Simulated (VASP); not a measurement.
# B15N16 (a cell with a defect) in VASP: a series of runs

The runs below take B15N16 (a cell with a defect) through single point, with PBE.

Program: VASP 6.6.1. These are calculated values, not measurements. Logs are shortened: lines on timing, memory, paths and dates and some standing lists are left out, and cuts for length are marked.

## 1. The cell of the first run

The cell holds a defect, 31 atoms: a = 6.277 Å, b = 6.277 Å, c = 6.277 Å, α = 109.47°, β = 109.47°, γ = 109.47°.

## 2. Single point, PBE, collinear spin

Input file INCAR:

```
SYSTEM = B15N16
ALGO     = Normal         ! electronic algorithm
EDIFF    = 1E-6           ! SCF threshold, eV
ENCUT    = 520            ! plane-wave cutoff, eV
GGA      = PE             ! functional
GGA_COMPAT= .False.      
ISIF     = 2              ! what is computed and relaxed
ISMEAR   = -1             ! smearing method
ISPIN    = 2              ! spin polarisation
LASPH    = .True.         ! aspherical terms in the spheres
LCHARG   = .False.        ! write CHGCAR
LORBIT   = 11             ! projections on sites
LREAL    = Auto         
LWAVE    = .False.        ! write WAVECAR
MAGMOM   = 0 0 0 0 0 0 0 0 0 0 0 0 0 0 0 0.12 0.12 0.03 0.03 0.12 0.03 0.03 0.01 0.01 0.01 0.03 0.03 0.01 0.03 0.03 0.12 ! initial moments
NBANDS   = 88             ! bands
NELECT   = 127.0        
NELM     = 200            ! most SCF steps
NUPDOWN  = 1.0            ! fixed moment
PREC     = Accurate       ! precision mode
SIGMA    = 0.01           ! smearing width, eV
```

Input file KPOINTS:

```
k-points
0
Gamma
  1 1 1
  0 0 0
```

Input file POSCAR:

```
B15N16
1.0
   -3.6241103800      3.6241103800     -3.6241103800
    3.6241103800      3.6241103800      3.6241103800
    3.6241103800     -3.6241103800     -3.6241103800
B N
15 16
Direct
    0.2423464653      0.2428914331      0.4924743313
    0.0011104992      0.2500598920      0.7577607361
    0.0001702364      0.4997701464      0.4999524862
   -0.0007485996      0.7566475118      0.2493663333
    0.2543440693     -0.0002281671      0.7559058572
    0.2442407207      0.4979904228      0.2440637107
    0.2494434216      0.7565643080     -0.0009870323
    0.5001672151     -0.0002411495      0.4999428808
    0.4926526250      0.2429391998      0.2422465334
    0.5001730797      0.4997573863     -0.0000125399
    0.5077088327      0.7494878273      0.7506557940
    0.7561332442     -0.0002355414      0.2541775109
    0.7578983544      0.2499773530      0.0008632042
    0.7459719740      0.5015617327      0.7458267922
    0.7508277371      0.7495095690      0.5074959037
   -0.0025468394     -0.0001990900      0.2726237665
    0.0029081733      0.2752201733      0.0027344103
   -0.0004167719      0.5025668228      0.7483664962
    0.0008148543      0.7487593729      0.5033927291
    0.2729065984     -0.0002448443     -0.0027418198
    0.2518288792      0.2507833944      0.7544315775
    0.2457746072      0.4970607459      0.4966239801
    0.2514306517      0.7558365113      0.2512678625
    0.5049965302     -0.0001729161      0.7487703231
    0.4954091693      0.2437298141      0.4952181482
    0.4967201399      0.4969610779      0.2455088697
    0.5036094415      0.7487536573      0.0006267882
    0.7489174497     -0.0002454084      0.5047898316
    0.7546176353      0.2507853233      0.2516733928
    0.7485044996      0.5025573060     -0.0006696988
    0.7275276793      0.7244019753      0.7272921878
```

Potentials or basis: VASP PAW PBE potentials, release 64 (B, N).

On the command line:

```sh
cat potpaw_PBE.64/B/POTCAR potpaw_PBE.64/N/POTCAR > POTCAR
mpirun -np 1 vasp_gam > vasp.out
```

OUTCAR:

```text
SYSTEM = B15N16
   EDIFF = 1E-6
   ENCUT = 520
   GGA = PE
   ISIF = 2
   ISMEAR = -1
   ISPIN = 2
   LASPH = .True.
   LORBIT = 11
   LREAL = Auto
   NELECT = 127.0
   NELM = 200
   NUPDOWN = 1.0
   PREC = Accurate

 ion  position               nearest neighbor table
   1  0.242  0.243  0.492-  16 1.49  22 1.58  25 1.58  21 1.61
   2  0.001  0.250  0.758-  17 1.49  21 1.58  28 1.58  18 1.61
   3  0.000  0.500  0.500-  29 1.55  22 1.55  19 1.55  18 1.55
   4  0.999  0.757  0.249-  16 1.49  30 1.58  23 1.58  19 1.61
   5  0.254  1.000  0.756-  20 1.48  21 1.58  19 1.58  24 1.59
   6  0.244  0.498  0.244-  17 1.48  26 1.58  22 1.58  23 1.59
   7  0.249  0.757  0.999-  20 1.49  18 1.58  23 1.58  27 1.61
   8  0.500  1.000  0.500-  23 1.55  25 1.55  28 1.55  24 1.55
   9  0.493  0.243  0.242-  20 1.49  26 1.58  25 1.58  29 1.61
  10  0.500  0.500  1.000-  26 1.55  30 1.55  21 1.55  27 1.55
  11  0.508  0.749  0.751-  31 1.49  27 1.58  24 1.58  22 1.61
  12  0.756  1.000  0.254-  16 1.48  29 1.58  27 1.58  28 1.59
  13  0.758  0.250  0.001-  17 1.49  29 1.58  24 1.58  30 1.61
  14  0.746  0.502  0.746-  31 1.48  30 1.58  18 1.58  25 1.59
  15  0.751  0.750  0.507-  31 1.49  19 1.58  28 1.58  26 1.61
  16  0.997  1.000  0.273-  12 1.48   1 1.49   4 1.49
  17  0.003  0.275  0.003-   6 1.48  13 1.49   2 1.49
  18  1.000  0.503  0.748-   3 1.55   7 1.58  14 1.58   2 1.61
  19  0.001  0.749  0.503-   3 1.55  15 1.58   5 1.58   4 1.61
  20  0.273  1.000  0.997-   5 1.48   7 1.49   9 1.49
  21  0.252  0.251  0.754-  10 1.55   2 1.58   5 1.58   1 1.61
  22  0.246  0.497  0.497-   3 1.55   1 1.58   6 1.58  11 1.61
  23  0.251  0.756  0.251-   8 1.55   4 1.58   7 1.58   6 1.59
  24  0.505  1.000  0.749-   8 1.55  13 1.58  11 1.58   5 1.59
  25  0.495  0.244  0.495-   8 1.55   9 1.58   1 1.58  14 1.59
  26  0.497  0.497  0.246-  10 1.55   9 1.58   6 1.58  15 1.61
  27  0.504  0.749  0.001-  10 1.55  11 1.58  12 1.58   7 1.61
  28  0.749  1.000  0.505-   8 1.55  15 1.58   2 1.58  12 1.59
  29  0.755  0.251  0.252-   3 1.55  13 1.58  12 1.58   9 1.61
  30  0.749  0.503  0.999-  10 1.55   4 1.58  14 1.58  13 1.61
  31  0.728  0.724  0.727-  14 1.48  15 1.49  11 1.49

  LATTYP: Found a body centered cubic cell.
 ALAT       =     7.2482207600

  Lattice vectors:

 A1 = (  -3.6241103800,   3.6241103800,  -3.6241103800)
 A2 = (   3.6241103800,   3.6241103800,   3.6241103800)
 A3 = (   3.6241103800,  -3.6241103800,  -3.6241103800)

Analysis of symmetry for initial positions (statically):
=====================================================================
 Subroutine PRICEL returns:
 Original cell was already a primitive cell.

 Routine SETGRP: Setting up the symmetry group for a
 body centered cubic supercell.

 Subroutine GETGRP returns: Found  1 space group operations
 (whereof  1 operations were pure point group operations)
 out of a pool of 48 trial point group operations.

The static configuration has the point symmetry C_1 .

Analysis of symmetry for dynamics (positions and initial velocities):
=====================================================================
 Subroutine PRICEL returns:
 Original cell was already a primitive cell.

 Routine SETGRP: Setting up the symmetry group for a
 body centered cubic supercell.

 Subroutine GETGRP returns: Found  1 space group operations
 (whereof  1 operations were pure point group operations)
 out of a pool of 48 trial point group operations.

The dynamic configuration has the point symmetry C_1 .

Analysis of structural, dynamic, and magnetic symmetry:
=====================================================================
 Subroutine PRICEL returns:
 Original cell was already a primitive cell.

 Routine SETGRP: Setting up the symmetry group for a
 body centered cubic supercell.

 Subroutine GETGRP returns: Found  1 space group operations
 (whereof  1 operations were pure point group operations)
 out of a pool of 48 trial point group operations.

The overall configuration has the point symmetry C_1 .

 Subroutine INISYM returns: Found  1 space group operations
 (whereof  1 operations are pure point group operations),
 and found     1 'primitive' translations

[... 104 lines left out ...]

 Found      1 irreducible k-points:

 Following reciprocal coordinates:
            Coordinates               Weight
  0.000000  0.000000  0.000000      1.000000
   k-points           NKPTS =      1   k-points in BZ     NKDIM =      1   number of bands    NBANDS=     88
   number of dos      NEDOS =    301   number of ions     NIONS =     31
   total plane-waves  NPLWV = 110592
   dimension x,y,z NGX =    48 NGY =   48 NGZ =   48
   dimension x,y,z NGXF=    96 NGYF=   96 NGZF=   96
   ions per type =              15  16
   NGX,Y,Z   is equivalent  to a cutoff of  12.71, 12.71, 12.71 a.u.
   NGXF,Y,Z  is equivalent  to a cutoff of  25.42, 25.42, 25.42 a.u.
 SYSTEM =  B15N16
   PREC   = accura    normal or accurate (medium, high low for compatibility)
   ISTART =      0    job   : 0-new  1-cont  2-samecut
   ICHARG =      2    charge: 1-file 2-atom 10-const
   ISPIN  =      2    spin polarized calculation?
   LNONCOLLINEAR =      F non collinear calculations
   LSORBIT =      F    spin-orbit coupling
   LASPH  =      T    aspherical Exc in radial PAW
   ENCUT  =  520.0 eV  38.22 Ry    6.18 a.u.  11.67 11.67 11.67*2*pi/ulx,y,z
   NELM   =    200;   NELMIN=  2; NELMDL= -5     # of ELM steps
   EDIFF  = 0.1E-05   stopping-criterion for ELM
   LREAL  =      T    real-space projection
   EDIFFG = 0.1E-04   stopping-criterion for IOM
   NSW    =      0    number of steps for IOM
   IBRION =     -1    ionic relax: 0-MD 1-quasi-New 2-CG
   NFREE  =      0    steps in history (QN), initial steepest desc. (CG)
   ISIF   =      2    stress and relaxation
   ISYM   =      2    0-nonsym 1-usesym 2-fastsym
   POTIM  = 0.5000    time-step for ionic-motion
   TEBEG  =    0.0;   TEEND  =   0.0 temperature during run
   PSTRESS=    0.0 pullay stress
   NELECT =     127.0000    total number of electrons
   NUPDOWN=       1.0000    fix difference up-down
   EMIN   =  10.00;   EMAX   =-10.00  energy-range for DOS
   EFERMI =   0.00;   METHOD = LEGACY
   ISMEAR =    -1;   SIGMA  =   0.01  broadening in eV -4-tet -1-fermi 0-gaus
   EFERMI_NEDOS =   21; number of points for ismear=-14 and -15
   IALGO  =     38    algorithm
   IMIX   =      4    mixing-type and parameters
     AMIX     =   0.40;   BMIX     =  1.00
     AMIX_MAG =   1.60;   BMIX_MAG =  1.00
  volume/ion in A,a.u.               =       6.14        41.45
  Fermi-wavevector in a.u.,A,eV,Ry     =   1.430391  2.703046 27.837756  2.046017
  Thomas-Fermi vector in A             =   2.550241
   LORBIT       =     11    0 simple, 1 ext, 2 COOP (PROOUT), +10 PAW based schemes
   GGA     = PE    functional components
   LHFCALC =     F    Hartree Fock is set to
   AEXX    =    0.0000 exact exchange contribution
   IVDW    =     0    specifies the selected vdW correction
   LEPSILON=     F    determine dielectric tensor
   LRPA    =     F    only Hartree local field effects (RPA)
 spin polarized calculation
  energy-cutoff  :      520.00
  volume of cell :      190.40
 maximum number of plane-waves:      2545
 NGX is ok and might be reduce to    48
   NGX = 23   NGY = 23   NGZ = 23

 number of electron     127.0000005 magnetization       1.0000002

 Free energy of the ion-electron system (eV)
  ---------------------------------------------------
  ext. energy  EPLUGINS =         0.00000000
  ---------------------------------------------------
  free energy    TOTEN  =      -246.52508954 eV

  energy without entropy =     -246.52419564  energy(sigma->0) =     -246.52464259

 E-fermi :   8.2084     XC(G=0): -12.6605

 val. band max:        8.1521035534   @ k =   0.0000   0.0000   0.0000
 cond. band min:       8.2578484625   @ k =   0.0000   0.0000   0.0000
 fundamental gap:      0.1057449090
 Fermi energy:         8.1909309202

 spin component 1

 k-point     1 :       0.0000    0.0000    0.0000
  band No.  band energies     occupation
      1     -13.2744      1.00000
      2      -9.9444      1.00000
      3      -9.9410      1.00000
      4      -9.8167      1.00000
      5      -9.8026      1.00000
      6      -9.8024      1.00000
[... 67 lines left out ...]
     74      16.2357      0.00000
     75      16.2987      0.00000
 Fermi energy:         8.2084498070

 spin component 2

 k-point     1 :       0.0000    0.0000    0.0000
  band No.  band energies     occupation
      1     -13.2312      1.00000
      2      -9.9213      1.00000
      3      -9.9046      1.00000
      4      -9.7699      1.00000
      5      -9.7549      1.00000
      6      -9.7545      1.00000
[... 67 lines left out ...]
     74      16.2425      0.00000
     75      16.3031      0.00000
 [bands above 75 left out]

------------------------ aborting loop because EDIFF is reached ----------------------------------------

  FORCE on cell =-STRESS in cart. coord.  units (eV):
  Direction    XX          YY          ZZ          XY          YZ          ZX
  --------------------------------------------------------------------------------------
  -------------------------------------------------------------------------------------
  Total       32.7250329     32.7212226     27.4719919     -0.0013043      0.0007202     -0.0246943
  in kB      275.3762190    275.3441566    231.1726715     -0.0109759      0.0060607     -0.2077985
  external PRESSURE =     260.6310157 kB  Pullay stress =       0.0000000 kB

 VOLUME and BASIS-vectors are now :
 -----------------------------------------------------------------------------
  energy-cutoff  :      520.00
  volume of cell :      190.40
      direct lattice vectors                 reciprocal lattice vectors
    -3.624110380  3.624110380 -3.624110380     0.000000000  0.137964893 -0.137964893
     3.624110380  3.624110380  3.624110380     0.137964893  0.137964893  0.000000000
     3.624110380 -3.624110380 -3.624110380     0.137964893  0.000000000 -0.137964893

 POSITION                                       TOTAL-FORCE (eV/Angst)
 -----------------------------------------------------------------------------------
      1.78676     -0.02623     -1.78281         0.010404      0.019150     -0.018782
      3.64843     -1.83594     -1.84399        -0.013005      0.006996      0.014331
      3.62249     -0.00004     -0.00128         0.005240     -0.000935     -0.005556
      0.02451      5.45984     -1.78295        -0.015731     -0.007271     -0.011821
      5.44100      1.80557     -0.03797        -0.007112      0.008591      0.023179
      1.80413      1.80541      0.03510         0.012793      0.011308     -0.023016
[... 23 lines left out ...]
      2.73034      0.91230     -4.51302        -0.009895      0.008437     -0.009482
      2.62446      2.62617     -2.64712         0.005940      0.000043     -0.006809
 -----------------------------------------------------------------------------------
    total drift:                               -0.004029     -0.001413     -0.001474

  FREE ENERGIE OF THE ION-ELECTRON SYSTEM (eV)
  ---------------------------------------------------
  free  energy   TOTEN  =      -246.5250895398 eV

  energy  without entropy=     -246.5241956381  energy(sigma->0) =     -246.52464259

 total charge

# of ion       s       p       d       tot
------------------------------------------
    1        0.683   1.387   0.000   2.070
    2        0.683   1.387   0.000   2.070
    3        0.692   1.411   0.000   2.104
    4        0.683   1.387   0.000   2.070
    5        0.686   1.400   0.000   2.086
    6        0.686   1.400   0.000   2.086
[... 23 lines left out ...]
   30        1.209   2.773   0.000   3.983
   31        1.220   2.808   0.000   4.028
--------------------------------------------------
tot         29.670  65.515   0.000  95.184

 magnetization (x)

# of ion       s       p       d       tot
------------------------------------------
    1       -0.001  -0.003   0.000  -0.004
    2       -0.001  -0.003   0.000  -0.004
    3       -0.001   0.001   0.000   0.000
    4       -0.001  -0.003   0.000  -0.004
    5       -0.001  -0.004   0.000  -0.005
    6       -0.001  -0.004   0.000  -0.005
[... 23 lines left out ...]
   30        0.001   0.030   0.000   0.031
   31        0.006   0.130   0.000   0.136
--------------------------------------------------
tot          0.020   0.745   0.000   0.765
```

It took 62 s on 1 thread of AMD EPYC 9R45 (Zen 5), shared host; peak memory 0.35 GiB.

Results:

```yaml
Free_energy: -246.5251 eV
Largest_force: 0.031 eV/Å
Net_moment: 1.00 μB per cell
Site_moments: B -0.00, +0.00, -0.01 (each value once); N +0.14, +0.03, +0.01 (each value once) μB
Valence_electrons_inside_the_program's_atomic_spheres: B 2.07, 2.10, 2.09, 2.11 (each value once); N 4.03, 3.98, 4.00 (each value once)
```

Forces on the atoms (eV/Å):
```
B    0.010  0.019 -0.019
B   -0.013  0.007  0.014
B    0.005 -0.001 -0.006
B   -0.016 -0.007 -0.012
B   -0.007  0.009  0.023
B    0.013  0.011 -0.023
B   -0.007 -0.009 -0.026
B    0.006 -0.001 -0.007
B    0.009  0.012 -0.019
B    0.000 -0.001  0.002
B    0.018 -0.006  0.020
B    0.008 -0.007  0.027
B    0.018 -0.010  0.011
B   -0.013 -0.003 -0.028
B   -0.012  0.012  0.017
N   -0.005  0.002 -0.002
N   -0.010 -0.007 -0.002
N    0.007 -0.016  0.007
N    0.009  0.010  0.005
N    0.010 -0.007  0.009
N   -0.013 -0.008  0.007
N   -0.019  0.007 -0.005
N   -0.006 -0.002  0.015
N   -0.008 -0.006 -0.010
N    0.004 -0.001  0.021
N    0.016 -0.007 -0.009
N    0.013  0.006  0.004
N   -0.002  0.005 -0.010
N   -0.010 -0.010  0.010
N   -0.010  0.008 -0.009
N    0.006  0.000 -0.007
```

Caveat: the k points lie up to 1.23 Å⁻¹ apart; the cell carries a net charge on a neutralising background, which shifts energy and pressure; the cell is charged against a uniform background, so pressure and absolute levels hang on convention; the total moment is fixed, so each spin has its own Fermi level.

[end of part 1 of 2]
